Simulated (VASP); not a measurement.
# BeS (P1) in VASP: a series of runs

BeS is run at these levels: PBE, r2SCAN; tasks: single point.

Everything below comes from runs of VASP 6.6.1. Logs are shortened: lines on timing, memory, paths and dates and some standing lists are left out, and cuts for length are marked.

**1. The cell of the first run**

The typed cell holds 16 atoms: a = 6.885 Å, b = 6.885 Å, c = 6.885 Å, α = 60.00°, β = 60.00°, γ = 60.00°.

**2. Single point, PBE**

INCAR reads:

```
PREC = Accurate
ENCUT = 520
EDIFF = 1E-7
ISMEAR = -1
SIGMA = 0.026
LREAL = Auto
LASPH = T
NELM = 100
ALGO = Normal
ISIF = 2
LWAVE = F
LCHARG = T
GGA = PE
LELF = T
LVHAR = T
NBANDS = 46
```

KPOINTS reads:

```
regular mesh
0
Gamma
  2 2 2
```

POSCAR reads:

```
BeS
1.0
    0.0000000000      4.8686124607      4.8686124607
    4.8686124607      0.0000000000      4.8686124607
    4.8686124607      4.8686124607      0.0000000000
Be S
8 8
Direct
   -0.0056042661      0.0105142893     -0.0059203726
   -0.0003540023     -0.0027972035      0.5076654837
   -0.0020623946      0.4952238486     -0.0158464040
    0.0045968949      0.4911388038      0.4859899035
    0.4903251223      0.0123209642      0.0004962399
    0.5267397068     -0.0086867666      0.4880297044
    0.4869006353      0.5082609306      0.0085542853
    0.4993348761      0.4978938085      0.5128543338
    0.1143131651      0.1144144260      0.1354998997
    0.1480727837      0.1185935428      0.6159898789
    0.1192479386      0.6386478745      0.1159324149
    0.1231772923      0.6227859630      0.6178210988
    0.6161112687      0.1312330782      0.1210901473
    0.6298594363      0.1258406794      0.6257765482
    0.6141907010      0.6318842432      0.1368078699
    0.6325046458      0.6125500898      0.6344275756
```

Potentials or basis: VASP PAW PBE potentials, release 64 (Be, S).

Launch:

```bash
$ cat potpaw_PBE.64/Be/POTCAR potpaw_PBE.64/S/POTCAR > POTCAR
$ mpirun -np 1 vasp_std > vasp.out
```

OUTCAR:

```text
PREC = Accurate
   ENCUT = 520
   EDIFF = 1E-7
   ISMEAR = -1
   LREAL = Auto
   LASPH = T
   NELM = 100
   ISIF = 2
   GGA = PE

 ion  position               nearest neighbor table
   1  0.994  0.011  0.994-   9 2.06  11 2.09  13 2.13  10 2.13
   2  1.000  0.997  0.508-  14 2.08   9 2.09  12 2.11  10 2.13
   3  0.998  0.495  0.984-  12 2.06   9 2.15  15 2.17  11 2.23
   4  0.005  0.491  0.486-  11 2.09  16 2.10  10 2.10  12 2.15
   5  0.490  0.012  0.000-  13 2.05  14 2.11   9 2.12  15 2.14
   6  0.527  0.991  0.488-  13 2.07  14 2.11  10 2.13  16 2.13
[... 8 lines left out ...]
  15  0.614  0.632  0.137-   8 2.12   7 2.13   5 2.14   3 2.17
  16  0.633  0.613  0.634-   8 2.08   4 2.10   7 2.11   6 2.13

  LATTYP: Found a face centered cubic cell.
 ALAT       =     9.7372249214

  Lattice vectors:

 A1 = (   0.0000000000,   4.8686124607,   4.8686124607)
 A2 = (   4.8686124607,   0.0000000000,   4.8686124607)
 A3 = (   4.8686124607,   4.8686124607,   0.0000000000)

Analysis of symmetry for initial positions (statically):
=====================================================================
 Subroutine PRICEL returns:
 Original cell was already a primitive cell.

 Routine SETGRP: Setting up the symmetry group for a
 face centered cubic supercell.

 Subroutine GETGRP returns: Found  1 space group operations
 (whereof  1 operations were pure point group operations)
 out of a pool of 48 trial point group operations.

The static configuration has the point symmetry C_1 .

Analysis of symmetry for dynamics (positions and initial velocities):
=====================================================================
 Subroutine PRICEL returns:
 Original cell was already a primitive cell.

 Routine SETGRP: Setting up the symmetry group for a
 face centered cubic supercell.

 Subroutine GETGRP returns: Found  1 space group operations
 (whereof  1 operations were pure point group operations)
 out of a pool of 48 trial point group operations.

The dynamic configuration has the point symmetry C_1 .

 Subroutine INISYM returns: Found  1 space group operations
 (whereof  1 operations are pure point group operations),
 and found     1 'primitive' translations

----------------------------------------------------------------------------------------

                                     Primitive cell

  volume of cell :     230.8052

  direct lattice vectors                    reciprocal lattice vectors
     0.000000000  4.868612461  4.868612461    -0.102698665  0.102698665  0.102698665
     4.868612461  0.000000000  4.868612461     0.102698665 -0.102698665  0.102698665
     4.868612461  4.868612461  0.000000000     0.102698665  0.102698665 -0.102698665

  length of vectors
     6.885257772  6.885257772  6.885257772     0.177879306  0.177879306  0.177879306

  position of ions in fractional coordinates (direct lattice)
     0.994395734  0.010514289  0.994079627
     0.999645998  0.997202796  0.507665484
     0.997937605  0.495223849  0.984153596
     0.004596895  0.491138804  0.485989903
     0.490325122  0.012320964  0.000496240
     0.526739707  0.991313233  0.488029704
[... 8 lines left out ...]
     0.614190701  0.631884243  0.136807870
     0.632504646  0.612550090  0.634427576

  ion indices of the primitive-cell ions
   primitive index   ion index
                 1           1
                 2           2
                 3           3
                 4           4
                 5           5
                 6           6
[... 8 lines left out ...]
                15          15
                16          16

----------------------------------------------------------------------------------------

 KPOINTS: regular mesh

Automatic generation of k-mesh.
 Grid dimensions read from file:
 generate k-points for:    2    2    2

 Generating k-lattice:

  Cartesian coordinates                     Fractional coordinates (reciprocal lattice)
    -0.051349332  0.051349332  0.051349332     0.500000000  0.000000000  0.000000000
     0.051349332 -0.051349332  0.051349332     0.000000000  0.500000000  0.000000000
     0.051349332  0.051349332 -0.051349332     0.000000000  0.000000000  0.500000000

  Length of vectors
     0.088939653  0.088939653  0.088939653

  Shift w.r.t. Gamma in fractional coordinates (k-lattice)
     0.000000000  0.000000000  0.000000000

 Subroutine IBZKPT returns following result:
 ===========================================

 Found      8 irreducible k-points:

 Following reciprocal coordinates:
            Coordinates               Weight
  0.000000  0.000000  0.000000      1.000000
  0.500000  0.000000  0.000000      1.000000
  0.000000  0.500000  0.000000      1.000000
  0.000000  0.000000  0.500000      1.000000
  0.500000  0.500000  0.500000      1.000000
  0.500000  0.500000  0.000000      1.000000
  0.000000  0.500000  0.500000      1.000000
  0.500000  0.000000  0.500000      1.000000
[... 28 lines left out ...]
   PSTRESS=    0.0 pullay stress
   NELECT =      64.0000    total number of electrons
   NUPDOWN=      -1.0000    fix difference up-down
   EMIN   =  10.00;   EMAX   =-10.00  energy-range for DOS
   EFERMI =   0.00;   METHOD = LEGACY
   ISMEAR =    -1;   SIGMA  =   0.03  broadening in eV -4-tet -1-fermi 0-gaus
   EFERMI_NEDOS =   21; number of points for ismear=-14 and -15
   IALGO  =     38    algorithm
   IMIX   =      4    mixing-type and parameters
     AMIX     =   0.40;   BMIX     =  1.00
     AMIX_MAG =   1.60;   BMIX_MAG =  1.00
  volume/ion in A,a.u.               =      14.43        97.35
  Fermi-wavevector in a.u.,A,eV,Ry     =   1.067545  2.017368 15.505918  1.139653
  Thomas-Fermi vector in A             =   2.203165
   LORBIT       =      0    0 simple, 1 ext, 2 COOP (PROOUT), +10 PAW based schemes
   GGA     = PE    functional components
   LHFCALC =     F    Hartree Fock is set to
   AEXX    =    0.0000 exact exchange contribution
   IVDW    =     0    specifies the selected vdW correction
   LEPSILON=     F    determine dielectric tensor
   LRPA    =     F    only Hartree local field effects (RPA)
 non-spin polarized calculation
  energy-cutoff  :      520.00
  volume of cell :      230.81
 maximum number of plane-waves:      6230
 NGX is ok and might be reduce to    54
   NGX = 25   NGY = 25   NGZ = 25

 number of electron      63.9999999 magnetization

 Free energy of the ion-electron system (eV)
  ---------------------------------------------------
  ext. energy  EPLUGINS =         0.00000000
  ---------------------------------------------------
  free energy    TOTEN  =       -79.39807367 eV

  energy without entropy =      -79.39807367  energy(sigma->0) =      -79.39807367

 E-fermi :   4.7241     XC(G=0):  -9.6780

 val. band max:        4.1464621458   @ k =   0.0000   0.0000   0.0000
 cond. band min:       7.0350922186   @ k =   0.0000   0.0000   0.0000
 fundamental gap:      2.8886300729
 Fermi energy:         4.7240677740

 k-point     1 :       0.0000    0.0000    0.0000
  band No.  band energies     occupation
      1      -9.5439      2.00000
      2      -8.0292      2.00000
      3      -8.0035      2.00000
      4      -7.9761      2.00000
      5      -7.8141      2.00000
      6      -7.4707      2.00000
[... 36 lines left out ...]
     43       9.7660      0.00000
     44       9.7898      0.00000

 k-point     2 :       0.5000    0.0000    0.0000
  band No.  band energies     occupation
      1      -8.9200      2.00000
      2      -8.8620      2.00000
      3      -7.8461      2.00000
      4      -7.8196      2.00000
      5      -7.7230      2.00000
      6      -7.7098      2.00000
[... 36 lines left out ...]
     43      10.6887      0.00000
     44      10.8106      0.00000

 k-point     3 :       0.0000    0.5000    0.0000
  band No.  band energies     occupation
      1      -8.9467      2.00000
      2      -8.8307      2.00000
      3      -7.8498      2.00000
      4      -7.7873      2.00000
      5      -7.7804      2.00000
      6      -7.6810      2.00000
[... 224 lines left out ...]
     43      11.7187      0.00000
     44      11.7539      0.00000

 k-point     8 :       0.5000    0.0000    0.5000
  band No.  band energies     occupation
      1      -8.7166      2.00000
      2      -8.6377      2.00000
      3      -8.1485      2.00000
      4      -8.0712      2.00000
      5      -8.0401      2.00000
      6      -7.8954      2.00000
[... 36 lines left out ...]
     43      11.8207      0.00000
     44      11.8329      0.00000
 [bands above 44 left out]

------------------------ aborting loop because EDIFF is reached ----------------------------------------

  FORCE on cell =-STRESS in cart. coord.  units (eV):
  Direction    XX          YY          ZZ          XY          YZ          ZX
  --------------------------------------------------------------------------------------
  -------------------------------------------------------------------------------------
  Total        1.4336088      1.4591951      1.5266192      0.3719617     -0.0715693     -0.1951136
  in kB        9.9516624     10.1292741     10.5973115      2.5820416     -0.4968118     -1.3544171
  external PRESSURE =      10.2260827 kB  Pullay stress =       0.0000000 kB

 VOLUME and BASIS-vectors are now :
 -----------------------------------------------------------------------------
  energy-cutoff  :      520.00
  volume of cell :      230.81
      direct lattice vectors                 reciprocal lattice vectors
     0.000000000  4.868612461  4.868612461    -0.102698665  0.102698665  0.102698665
     4.868612461  0.000000000  4.868612461     0.102698665 -0.102698665  0.102698665
     4.868612461  4.868612461  0.000000000     0.102698665  0.102698665 -0.102698665

 POSITION                                       TOTAL-FORCE (eV/Angst)
 -----------------------------------------------------------------------------------
      4.89098      9.68112      4.89252        -0.292776     -0.114945     -0.097463
      7.32662      7.33852      9.72188        -0.073218      0.177243      0.154556
      7.20252      9.65003      7.26962         0.760872      0.367857     -0.152886
      4.75726      2.38848      2.41354         0.261903      0.303597      0.180617
      0.06240      2.38962      2.44719        -0.409860      0.069960     -0.491157
      7.20235      4.94052      7.39081         0.347271     -0.040003     -0.454699
[... 8 lines left out ...]
      3.74246      3.65632      6.06666        -0.560240     -0.044691      0.204726
      6.07105      6.16820      6.06169         0.134432     -0.321835      0.312353
 -----------------------------------------------------------------------------------
    total drift:                               -0.000497     -0.001351      0.002333

  FREE ENERGIE OF THE ION-ELECTRON SYSTEM (eV)
  ---------------------------------------------------
  free  energy   TOTEN  =       -79.3980736744 eV

  energy  without entropy=      -79.3980736743  energy(sigma->0) =      -79.39807367
```

Wall time 3.7 min (1 thread of AMD EPYC 7R43 (Zen 3), shared host); peak memory 0.34 GiB.

What came out:

- Free energy: -79.3981 eV
- Pressure: 1.0 GPa
- Largest force: 1.009 eV/Å
- Band gap on the k mesh: 2.89 eV

Forces on the atoms (eV/Å):
```
Be  -0.293 -0.115 -0.097
Be  -0.073  0.177  0.155
Be   0.761  0.368 -0.153
Be   0.262  0.304  0.181
Be  -0.410  0.070 -0.491
Be   0.347 -0.040 -0.455
Be  -0.010  0.260  0.236
Be  -0.198 -0.383  0.065
S    0.287 -0.281  0.926
S    0.165 -0.322 -0.430
S   -0.530 -0.208 -0.649
S    0.023  0.214 -0.046
S    0.079  0.325  0.476
S    0.015 -0.003 -0.235
S   -0.560 -0.045  0.205
S    0.134 -0.322  0.312
```

Stress tensor (GPa, compression positive):
```
 1.00  0.26 -0.14
 0.26  1.01 -0.05
-0.14 -0.05  1.06
```

Caveat: the k points lie up to 0.56 Å⁻¹ apart; forces of over 1 eV/Å act on the atoms, so gaps and moduli don't describe the material at rest.

**3. Single point, r2SCAN**

POSCAR reads:

```
BeS
1.0
    0.0000000000      4.8686124607      4.8686124607
    4.8686124607      0.0000000000      4.8686124607
    4.8686124607      4.8686124607      0.0000000000
Be S
8 8
Direct
    0.0109274460      0.0005207849      0.0035573791
    0.0086967283      0.0104625292      0.4761582522
   -0.0109553801      0.5366571115     -0.0165273989
   -0.0069095662      0.4858495144      0.5003055839
    0.5120324364     -0.0137058557      0.0041374211
    0.4911285339      0.0145327854      0.5145988760
    0.4928699952      0.5042941947     -0.0068370609
    0.4799841883      0.5109281176      0.5022864358
    0.1350722624      0.1370023811      0.1174111730
    0.1221999091      0.1203427064      0.6236639339
    0.1270925762      0.6272252155      0.1302181073
    0.1216397906      0.6174911280      0.6228546684
    0.6242091611      0.1161485956      0.1422605528
    0.6361597940      0.1241036342      0.6267265108
    0.6267104898      0.6188575337      0.1166115612
    0.6131636116      0.6249033014      0.6265277889
```

INCAR.step1 reads:

```
  PREC = Accurate
  ENCUT = 520
  ISMEAR = -1
  SIGMA = 0.039
  LREAL = Auto
  LASPH = T
  NELM = 100
  NBANDS = 46
  GGA = PE
  ALGO = Normal
  EDIFF = 1E-4
  LWAVE = T
  LCHARG = F
```

INCAR.step2 reads:

```
  PREC = Accurate
  ENCUT = 520
  EDIFF = 1E-6
  ISMEAR = -1
  SIGMA = 0.039
  LREAL = Auto
  LASPH = T
  NELM = 100
  ALGO = Normal
  ISIF = 2
  LWAVE = F
  LCHARG = T
  METAGGA = R2SCAN
  LMIXTAU = T
  LELF = T
  LVHAR = T
  NBANDS = 46
  ISTART = 1
```

KPOINTS is that of step 2.

Potentials or basis: VASP PAW PBE potentials, release 64 (Be, S).

Launch:

```bash
$ cat potpaw_PBE.64/Be/POTCAR potpaw_PBE.64/S/POTCAR > POTCAR
$ cp INCAR.step1 INCAR
$ mpirun -np 1 vasp_std > vasp.out
$ cp INCAR.step2 INCAR
$ mpirun -np 1 vasp_std > vasp.out
```

Wall time 12 min (1 thread of AMD EPYC 7R43 (Zen 3), shared host); peak memory 0.39 GiB.

Results (log left out):

```yaml
Free_energy: -117.4472 eV
Pressure: 1.1 GPa
Largest_force: 1.109 eV/Å
Band_gap_on_the_k_mesh: 3.21 eV, direct
```

Forces in eV/Å, atoms in the order of the input:
```
Be   0.361 -0.356 -0.265
Be   0.076  0.445 -0.666
Be  -0.457  0.906 -0.448
Be   0.580 -0.032  0.200
Be   0.449 -0.197  0.318
Be  -0.805  0.045 -0.147
Be  -0.416  0.590 -0.244
Be  -0.699  0.608  0.292
S   -0.367 -0.456  0.079
S    0.325  0.423 -0.015
S   -0.068 -0.633 -0.174
S    0.337 -0.807  0.303
S   -0.299 -0.311  0.569
S    0.288 -0.371 -0.124
S    0.672  0.157 -0.109
S    0.022 -0.010  0.430
```

Stress tensor (GPa, compression positive):
```
 1.08  0.22 -0.66
 0.22  1.08  0.22
-0.66  0.22  1.16
```

Levels at points of the mesh, in eV from the valence-band top:
| k point | band 28 | band 29 | band 30 | band 31 | band 32 | band 33 | band 34 | band 35 | band 36 | band 37 |
| --- | --- | --- | --- | --- | --- | --- | --- | --- | --- | --- |
| (0.00, 0.00, 0.00) | -1.02 | -0.88 | -0.25 | -0.20 | 0.00 | 3.21 | 3.36 | 3.56 | 5.10 | 5.15 |
| (0.50, 0.00, 0.00) | -1.88 | -0.96 | -0.74 | -0.67 | -0.52 | 4.82 | 4.90 | 5.05 | 5.09 | 5.18 |
| (0.00, 0.50, 0.00) | -2.05 | -1.00 | -0.83 | -0.74 | -0.63 | 4.82 | 4.90 | 4.95 | 4.98 | 5.10 |
| (0.00, 0.00, 0.50) | -1.87 | -0.92 | -0.72 | -0.61 | -0.60 | 4.82 | 4.94 | 4.98 | 5.07 | 5.18 |
| (0.50, 0.50, 0.50) | -2.00 | -0.95 | -0.76 | -0.62 | -0.55 | 4.78 | 4.87 | 4.94 | 5.09 | 5.23 |
| (0.50, 0.50, 0.00) | -1.67 | -1.37 | -1.30 | -1.19 | -1.11 | 4.76 | 4.78 | 6.09 | 6.15 | 6.19 |
| (0.00, 0.50, 0.50) | -1.61 | -1.46 | -1.28 | -1.11 | -1.06 | 4.78 | 4.83 | 6.02 | 6.14 | 6.18 |
| (0.50, 0.00, 0.50) | -1.64 | -1.39 | -1.28 | -1.17 | -1.11 | 4.77 | 4.81 | 6.04 | 6.19 | 6.27 |

Caveat: the k points lie up to 0.56 Å⁻¹ apart; the PAW data sets were made with another functional, which shifts forces and pressure a little. r2SCAN opens gaps a little over a GGA but as a rule still falls short of measured ones.

**4. Single point, r2SCAN**

POSCAR reads:

```
BeS
1.0
    0.0000000000      4.8686124607      4.8686124607
    4.8686124607      0.0000000000      4.8686124607
    4.8686124607      4.8686124607      0.0000000000
Be S
8 8
Direct
   -0.0063276755      0.0135102148      0.0112452984
    0.0087065874     -0.0148580321      0.4954218516
    0.0098151168      0.5044459833     -0.0014051231
   -0.0231508466      0.4998250569      0.5097521152
    0.5111004460      0.0049278927      0.0034482104
    0.5036722515     -0.0079675678      0.5125242603
    0.5090429809      0.4725103956      0.0024438174
    0.5181891186      0.4865842207      0.4856476089
    0.1433765792      0.1485587538      0.1029328179
    0.1202260407      0.1156138437      0.6307318614
    0.1212305364      0.6332528056      0.1297103651
    0.1100524029      0.6257212963      0.6137417024
    0.6296658493      0.1139357475      0.1453609228
    0.6379472643      0.1276425275      0.6287631280
    0.6224974825      0.6180257772      0.1186188066
    0.6062763311      0.6287806895      0.6247774956
```

INCAR.step1 reads:

```
SYSTEM = BeS
PREC = Accurate
ENCUT = 520
ISMEAR = -1
SIGMA = 0.039
LREAL = Auto
LASPH = .TRUE.
NELM = 100
NBANDS = 46
GGA = PE
ALGO = Normal
EDIFF = 1E-4
LWAVE = .TRUE.
LCHARG = .FALSE.
```

INCAR.step2 reads:

```
SYSTEM = BeS
PREC = Accurate
ENCUT = 520
EDIFF = 1E-6
ISMEAR = -1
SIGMA = 0.039
LREAL = Auto
LASPH = .TRUE.
NELM = 100
ALGO = Normal
ISIF = 2
LWAVE = .FALSE.
LCHARG = .FALSE.
METAGGA = R2SCAN
LMIXTAU = .TRUE.
NBANDS = 46
ISTART = 1
```

KPOINTS reads:

```
Automatic mesh
0
G
  2 2 2
  0 0 0
```

Launch:

```bash
$ cat potpaw_PBE.64/Be/POTCAR potpaw_PBE.64/S/POTCAR > POTCAR
$ cp INCAR.step1 INCAR
$ mpirun -np 1 vasp_std > vasp.out
$ cp INCAR.step2 INCAR
$ mpirun -np 1 vasp_std > vasp.out
```

Wall time 12 min (1 thread of AMD EPYC 7R43 (Zen 3), shared host); peak memory 0.39 GiB.

It converged, with:

* Free energy: -117.2276 eV
* Pressure: 1.2 GPa
* Largest force: 1.581 eV/Å
* Band gap on the k mesh: 3.16 eV, direct

Forces in eV/Å, atoms in the order of the input:
```
Be  -0.919  0.271  0.367
Be   0.356 -0.185  0.657
Be   0.377 -0.921  0.220
Be  -0.660  0.078  0.155
Be  -0.564 -0.035 -0.413
Be   0.794 -0.200 -0.130
Be   1.076 -0.689  0.427
Be   0.682 -0.788 -0.197
S   -0.135  0.613 -1.451
S    0.297  0.080  0.402
S   -0.291  0.071 -0.142
S   -0.009  1.215  0.394
S   -0.265 -0.276  0.001
S   -0.624 -0.220 -0.720
S    0.148  0.298  0.686
S   -0.263  0.687 -0.253
```

Stress tensor (GPa, compression positive):
```
 1.25 -0.56  0.66
-0.56  1.26 -0.44
 0.66 -0.44  1.11
```

Levels at points of the mesh, in eV from the valence-band top:
```tsv
k point	band 30	band 31	band 32	band 33	band 34	band 35
(0.00, 0.00, 0.00)	-0.36	-0.14	0.00	3.16	3.36	3.54
(0.50, 0.00, 0.00)	-0.96	-0.79	-0.45	4.61	4.82	4.93
(0.00, 0.50, 0.00)	-0.84	-0.67	-0.43	4.71	4.91	4.96
(0.00, 0.00, 0.50)	-0.89	-0.72	-0.60	4.65	4.84	4.90
(0.50, 0.50, 0.50)	-0.80	-0.73	-0.48	4.66	4.86	4.97
(0.50, 0.50, 0.00)	-1.30	-1.18	-1.12	4.70	4.73	5.91
(0.00, 0.50, 0.50)	-1.34	-1.10	-1.01	4.69	4.77	5.87
(0.50, 0.00, 0.50)	-1.31	-1.23	-0.97	4.67	4.72	5.91
```

Caveat: the k points lie up to 0.56 Å⁻¹ apart; the PAW data sets were made with another functional, which shifts forces and pressure a little.
